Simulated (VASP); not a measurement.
# SrBi2O6 (P1) in VASP: a series of runs, part 2 of 2

VASP 6.6.1. Earlier steps stand in the parts before.

### Step 5. Molecular dynamics, PBE

The input, INCAR:

```
PREC = Accurate ; ENCUT = 520
EDIFF = 1E-5 ; ISMEAR = 1
SIGMA = 0.0858 ; LREAL = F
LASPH = T ; NELM = 100
ALGO = Normal ; ISIF = 2
LWAVE = F ; LCHARG = F
GGA = PE ; IBRION = 0
NSW = 20 ; POTIM = 1.0
TEBEG = 2000.0 ; TEEND = 2000.0
ISYM = 0 ; NELMIN = 4
RANDOM_SEED = 553595 0 0 ; MDALGO = 1
ANDERSEN_PROB = 0.0
```

The input, KPOINTS:

```
Automatic mesh
0
Gamma
  3 3 3
```

The input, POSCAR:

```
SrBi2O6
1.0
    2.7451510000      4.7392460000     -0.0138100000
   -2.6994700000      4.7128720000     -0.0235490000
    0.0093870000     -0.0207890000      5.3014280000
Sr Bi O
1 2 6
Direct
    0.9964780000      0.0156240000      0.9647500000
    0.3214300000      0.3500540000      0.5262630000
    0.6614190000      0.6474930000      0.4836680000
    0.6242870000      0.3614940000      0.2719480000
    0.9927760000      0.6254330000      0.2905610000
    0.3767420000      0.9931770000      0.2602530000
    0.0021250000      0.4009900000      0.7421000000
    0.3776080000      0.5997980000      0.7080110000
    0.6242090000      0.0212880000      0.7382610000
```

Potentials or basis: VASP PAW PBE potentials, release 64 (Sr_sv, Bi_d, O).

The run is started by

```
cat potpaw_PBE.64/Sr_sv/POTCAR potpaw_PBE.64/Bi_d/POTCAR potpaw_PBE.64/O/POTCAR > POTCAR
mpirun -np 1 vasp_std > vasp.out
```

OUTCAR:

```text
PREC = Accurate
   ENCUT = 520
   EDIFF = 1E-5
   ISMEAR = 1
   LREAL = F
   LASPH = T
   NELM = 100
   ISIF = 2
   GGA = PE
   IBRION = 0
   NSW = 20
   POTIM = 1.0
   TEBEG = 2000.0
   ISYM = 0
   NELMIN = 4

 ion  position               nearest neighbor table
   1  0.996  0.016  0.965-   9 2.35   7 2.43   4 2.54   6 2.55   8 2.56   5 2.75   7 3.52   2 3.88
                             2 3.90   3 3.93   2 3.95   3 4.04   3 4.06   3 4.17   3 4.19   2 4.29
   2  0.321  0.350  0.526-   8 1.80   7 1.99   9 2.06   5 2.08   4 2.17   6 2.28   3 3.03   3 3.14
                             3 3.31   1 3.88   1 3.90   1 3.95   1 4.29   1 4.33   1 4.37
   3  0.661  0.647  0.484-   4 2.00   5 2.04   8 2.08   6 2.11   7 2.16   9 2.35   2 3.03   2 3.14
                             2 3.31   1 3.93   1 4.04   1 4.06   1 4.17   1 4.19   1 4.33
   4  0.624  0.361  0.272-   3 2.00   2 2.17   1 2.54
   5  0.993  0.625  0.291-   3 2.04   2 2.08   1 2.75
   6  0.377  0.993  0.260-   3 2.11   2 2.28   1 2.55
   7  0.002  0.401  0.742-   2 1.99   3 2.16   1 2.43   1 3.52
   8  0.378  0.600  0.708-   2 1.80   3 2.08   1 2.56
   9  0.624  0.021  0.738-   2 2.06   1 2.35   3 2.35

IMPORTANT INFORMATION: All symmetrisations will be switched off!
NOSYMM: (Re-)initialisation of all symmetry stuff for point group C_1.

----------------------------------------------------------------------------------------

                                     Primitive cell

  volume of cell :     136.4085

  direct lattice vectors                    reciprocal lattice vectors
     2.745151000  4.739246000 -0.013810000     0.183159161  0.104911551  0.000087088
    -2.699470000  4.712872000 -0.023549000    -0.184185654  0.106689485  0.000744501
     0.009387000 -0.020789000  5.301428000    -0.000341033  0.000747206  0.188631956

  length of vectors
     5.476905821  5.431284869  5.301477071     0.211077520  0.212855715  0.188633745

  position of ions in fractional coordinates (direct lattice)
     0.996478000  0.015624000  0.964750000
     0.321430000  0.350054000  0.526263000
     0.661419000  0.647493000  0.483668000
     0.624287000  0.361494000  0.271948000
     0.992776000  0.625433000  0.290561000
     0.376742000  0.993177000  0.260253000
     0.002125000  0.400990000  0.742100000
     0.377608000  0.599798000  0.708011000
     0.624209000  0.021288000  0.738261000

  ion indices of the primitive-cell ions
   primitive index   ion index
                 1           1
                 2           2
                 3           3
                 4           4
                 5           5
                 6           6
                 7           7
                 8           8
                 9           9

----------------------------------------------------------------------------------------

 KPOINTS: Automatic mesh

Automatic generation of k-mesh.
 Grid dimensions read from file:
 generate k-points for:    3    3    3

 Generating k-lattice:

  Cartesian coordinates                     Fractional coordinates (reciprocal lattice)
     0.061053054  0.034970517  0.000029029     0.333333333  0.000000000 -0.000000000
    -0.061395218  0.035563162  0.000248167    -0.000000000  0.333333333  0.000000000
    -0.000113678  0.000249069  0.062877319     0.000000000  0.000000000  0.333333333

  Length of vectors
     0.070359173  0.070951905  0.062877915
[... 42 lines left out ...]
   NELM   =    100;   NELMIN=  4; NELMDL= -5     # of ELM steps
   EDIFF  = 0.1E-04   stopping-criterion for ELM
   LREAL  =      F    real-space projection
   EDIFFG = 0.1E-03   stopping-criterion for IOM
   NSW    =     20    number of steps for IOM
   IBRION =      0    ionic relax: 0-MD 1-quasi-New 2-CG
   NFREE  =      0    steps in history (QN), initial steepest desc. (CG)
   ISIF   =      2    stress and relaxation
   ISYM   =      0    0-nonsym 1-usesym 2-fastsym
   POTIM  = 1.0000    time-step for ionic-motion
   TEBEG  = 2000.0;   TEEND  =2000.0 temperature during run
   PSTRESS=    0.0 pullay stress
   NELECT =      76.0000    total number of electrons
   NUPDOWN=      -1.0000    fix difference up-down
   EMIN   =  10.00;   EMAX   =-10.00  energy-range for DOS
   EFERMI =   0.00;   METHOD = LEGACY
   ISMEAR =     1;   SIGMA  =   0.09  broadening in eV -4-tet -1-fermi 0-gaus
   EFERMI_NEDOS =   21; number of points for ismear=-14 and -15
   IALGO  =     38    algorithm
   IMIX   =      4    mixing-type and parameters
     AMIX     =   0.40;   BMIX     =  1.00
     AMIX_MAG =   1.60;   BMIX_MAG =  1.00
  volume/ion in A,a.u.               =      15.16       102.28
  Fermi-wavevector in a.u.,A,eV,Ry     =   1.347097  2.545644 24.690093  1.814671
  Thomas-Fermi vector in A             =   2.474875
   LORBIT       =      0    0 simple, 1 ext, 2 COOP (PROOUT), +10 PAW based schemes
   GGA     = PE    functional components
   LHFCALC =     F    Hartree Fock is set to
   AEXX    =    0.0000 exact exchange contribution
   IVDW    =     0    specifies the selected vdW correction
   LEPSILON=     F    determine dielectric tensor
   LRPA    =     F    only Hartree local field effects (RPA)
 molecular dynamics for ions
 non-spin polarized calculation
 Methfessel and Paxton  Order N= 1 SIGMA  =   0.09
  energy-cutoff  :      520.00
  volume of cell :      136.41
 maximum number of plane-waves:      3693
 NGX is ok and might be reduce to    42
   NGX = 21   NGY = 21   NGZ = 19

--------------------------------------- Ionic step        1  -------------------------------------------

 number of electron      76.0000012 magnetization

 Free energy of the ion-electron system (eV)
  ---------------------------------------------------
  ext. energy  EPLUGINS =         0.00000000
  ---------------------------------------------------
  free energy    TOTEN  =       -49.24598466 eV

  energy without entropy =      -49.25159586  energy(sigma->0) =      -49.24785506

------------------------ aborting loop because EDIFF is reached ----------------------------------------

  FORCE on cell =-STRESS in cart. coord.  units (eV):
  Direction    XX          YY          ZZ          XY          YZ          ZX
  --------------------------------------------------------------------------------------
  -------------------------------------------------------------------------------------
  Total       10.4672586     22.6848255     10.1388492     -0.0146423      2.0038437     -2.9107898
  in kB      122.9425392    266.4432174    119.0852275     -0.1719805     23.5360226    -34.1885022
  external PRESSURE =     169.4903280 kB  Pullay stress =       0.0000000 kB
[... 40 lines left out ...]
--------------------------------------- Ionic step        2  -------------------------------------------

 number of electron      76.0000010 magnetization

 E-fermi :   2.9236     XC(G=0):  -9.9995

 val. band max:        2.8766432663   @ k =   0.0000   0.3333   0.3333
 cond. band min:       4.2960483380   @ k =   0.0000   0.0000   0.0000
 fundamental gap:      1.4194050718
 Fermi energy:         2.9236012913

 k-point     1 :       0.0000    0.0000    0.0000
  band No.  band energies     occupation
      1     -28.8051      2.00000
      2     -19.8881      2.00000
      3     -19.2443      2.00000
      4     -19.1291      2.00000
      5     -19.0303      2.00000
      6     -18.7100      2.00000
[... 756 lines left out ...]
  ENERGY OF THE ELECTRON-ION-THERMOSTAT SYSTEM (eV)
  ---------------------------------------------------
% ion-electron   TOTEN  =       -49.576301  see above
  kinetic energy EKIN   =         2.466087
  kin. lattice  EKIN_LAT=         0.000000  (temperature 2384.80 K)
  nose potential ES     =         0.000000
  nose kinetic   EPS    =         0.000000
  ---------------------------------------------------
  total energy   ETOTAL =       -47.110214 eV

[... ionic steps 4 to 17 ...]

--------------------------------------- Ionic step       18  -------------------------------------------

 number of electron      76.0000000 magnetization

------------------------ aborting loop because EDIFF is reached ----------------------------------------
[... 101 lines left out ...]
--------------------------------------- Ionic step       20  -------------------------------------------

 number of electron      76.0000003 magnetization

 Free energy of the ion-electron system (eV)
  ---------------------------------------------------
  ext. energy  EPLUGINS =         0.00000000
  ---------------------------------------------------
  free energy    TOTEN  =       -49.02037324 eV

  energy without entropy =      -49.02532409  energy(sigma->0) =      -49.02202352

 E-fermi :   2.9074     XC(G=0): -10.0918

 val. band max:        2.8742603726   @ k =   0.3333  -0.0000  -0.0000
 cond. band min:       3.8206632568   @ k =   0.0000   0.0000   0.0000
 fundamental gap:      0.9464028841
 Fermi energy:         2.9074220613

 k-point     1 :       0.0000    0.0000    0.0000
  band No.  band energies     occupation
      1     -28.1954      2.00000
      2     -19.3378      2.00000
      3     -19.2632      2.00000
      4     -19.1293      2.00000
      5     -19.1058      2.00000
      6     -18.9041      2.00000
[... 703 lines left out ...]
  ENERGY OF THE ELECTRON-ION-THERMOSTAT SYSTEM (eV)
  ---------------------------------------------------
% ion-electron   TOTEN  =       -49.020373  see above
  kinetic energy EKIN   =         1.913136
  kin. lattice  EKIN_LAT=         0.000000  (temperature 1850.07 K)
  nose potential ES     =         0.000000
  nose kinetic   EPS    =         0.000000
  ---------------------------------------------------
  total energy   ETOTAL =       -47.107237 eV
```

Run time: 9.9 min. Hardware: 1 thread of Intel Xeon Platinum 8488C (Sapphire Rapids), shared host; peak memory 0.38 GiB.

The path:
```csv
step,potential energy change (eV),largest force (eV/Å),pressure (GPa),volume (Å³),temperature (K)
1,0.0000,9.7928,16.95,136.41,2068
2,-0.1641,8.8218,15.95,136.41,2225
3,-0.3303,7.7559,14.80,136.41,2385
4,-0.4796,6.6727,13.75,136.41,2529
5,-0.5981,5.6432,12.68,136.41,2643
6,-0.6778,4.7140,11.72,136.41,2720
7,-0.7163,3.9098,10.84,136.41,2758
8,-0.7156,3.5364,10.12,136.41,2757
9,-0.6807,3.7586,9.50,136.41,2724
10,-0.6182,3.9500,9.00,136.41,2664
11,-0.5355,4.1016,8.61,136.41,2585
12,-0.4398,4.2070,8.29,136.41,2493
13,-0.3377,4.2585,8.06,136.41,2394
14,-0.2350,4.2531,7.91,136.41,2295
15,-0.1360,4.1871,7.81,136.41,2200
16,-0.0441,4.0606,7.77,136.41,2111
17,0.0387,3.8751,7.77,136.41,2031
18,0.1112,3.6344,7.82,136.41,1961
19,0.1733,3.3435,7.92,136.41,1901
20,0.2256,3.0106,8.06,136.41,1850
```

Caveat: the k points lie up to 0.45 Å⁻¹ apart; spin-orbit coupling is left out, which moves the levels of the heavy elements.
